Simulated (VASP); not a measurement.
# Hf3N4: relaxation of the atoms with PBE

Hf3N4:

```xyz
14
Lattice="-3.4332 3.4332 3.4332 3.4332 -3.4332 3.4332 3.4332 3.4332 -3.4332" Properties=species:S:1:pos:R:3 pbc="T T T"
Hf    2.5749    0.0000    1.7166
Hf    1.7166    2.5749    0.0000
Hf    0.8583    0.0000    5.1498
Hf    5.1498    0.8583    0.0000
Hf    0.0000    1.7166    2.5749
Hf    0.0000    5.1498    0.8583
N     0.4316    0.4316    0.4316
N    -1.2850    1.2850    4.7182
N    -0.4316    3.0016    0.4316
N     4.7182   -1.2850    1.2850
N     0.4316   -0.4316    3.0016
N     2.1482    2.1482    2.1482
N     3.0016    0.4316   -0.4316
N     1.2850    4.7182   -1.2850
```

```json
{
  "Program": "VASP 6.6.1",
  "Task": "relaxation of the atoms",
  "Functional": "PBE",
  "Potentials or basis": "VASP PAW PBE potentials, release 64 (Hf_pv, N)",
  "Cutoff": "520 eV",
  "k mesh": "6 × 6 × 6",
  "Occupations": "gaussian, width 0.02 eV",
  "Spin": "no spin polarisation",
  "Dipole correction": "no",
  "Further INCAR settings": "ALGO = Normal; EDIFF = 1e-07; IBRION = 2; EDIFFG = -0.01; NSW = 50"
}
```

```yaml
Energy_gained_by_relaxing: 4.8 meV/atom
Ionic_steps: 5
Pressure_after_relaxing: -10.6 GPa
Largest_force_after_relaxing: 0.007 eV/Å
Band_gap_on_the_k_mesh: 1.16 eV
```

Forces on the atoms (eV/Å):
```
Hf   0.000  0.000  0.000
Hf   0.000  0.000  0.000
Hf   0.000  0.000  0.000
Hf   0.000  0.000  0.000
Hf   0.000  0.000  0.000
Hf   0.000  0.000  0.000
N   -0.004 -0.004 -0.004
N   -0.004  0.004  0.004
N    0.004  0.004 -0.004
N    0.004 -0.004  0.004
N   -0.004  0.004  0.004
N   -0.004 -0.004 -0.004
N    0.004 -0.004  0.004
N    0.004  0.004 -0.004
```

Step by step:
```csv
step,energy change (eV),largest force (eV/Å),pressure (GPa)
1,0.0000,0.2429,-14.36
2,-0.0210,0.2040,-13.74
3,-0.0610,0.0775,-11.70
4,-0.0222,0.2270,-6.83
5,-0.0671,0.0067,-10.56
```

Final structure:
```
CELL_PARAMETERS angstrom
-3.43318 3.43318 3.43318
3.43318 -3.43318 3.43318
3.43318 3.43318 -3.43318
ATOMIC_POSITIONS crystal
Hf 0.25000 0.62500 0.37500
Hf 0.37500 0.25000 0.62500
Hf 0.75000 0.87500 0.12500
Hf 0.12500 0.75000 0.87500
Hf 0.62500 0.37500 0.25000
Hf 0.87500 0.12500 0.75000
N 0.11482 0.11482 0.11482
N 0.88518 0.50000 0.00000
N 0.50000 0.00000 0.38518
N 0.00000 0.88518 0.50000
N 0.38518 0.50000 0.00000
N 0.61482 0.61482 0.61482
N 0.00000 0.38518 0.50000
N 0.50000 0.00000 0.88518
```

Levels at points of the mesh, in eV from the valence-band top:
| k point | band 48 | band 49 | band 50 | band 51 | band 52 | band 53 |
| --- | --- | --- | --- | --- | --- | --- |
| (0.00, 0.00, 0.00) | 0.00 | 0.00 | 0.00 | 1.16 | 1.16 | 2.35 |
| (0.50, 0.00, 0.00) | -1.18 | -0.76 | -0.76 | 2.63 | 2.63 | 2.91 |
| (0.50, 0.50, 0.50) | -0.52 | -0.52 | -0.52 | 3.90 | 3.90 | 3.90 |

It took 5.8 min on 4 MPI ranks on AMD EPYC 7R43 64-Core Processor (Zen 3), on a shared host, peak memory 0.37 GiB a rank.

Caveat: spin-orbit coupling is left out, which moves the levels of the heavy elements. A k mesh can miss the band edges.
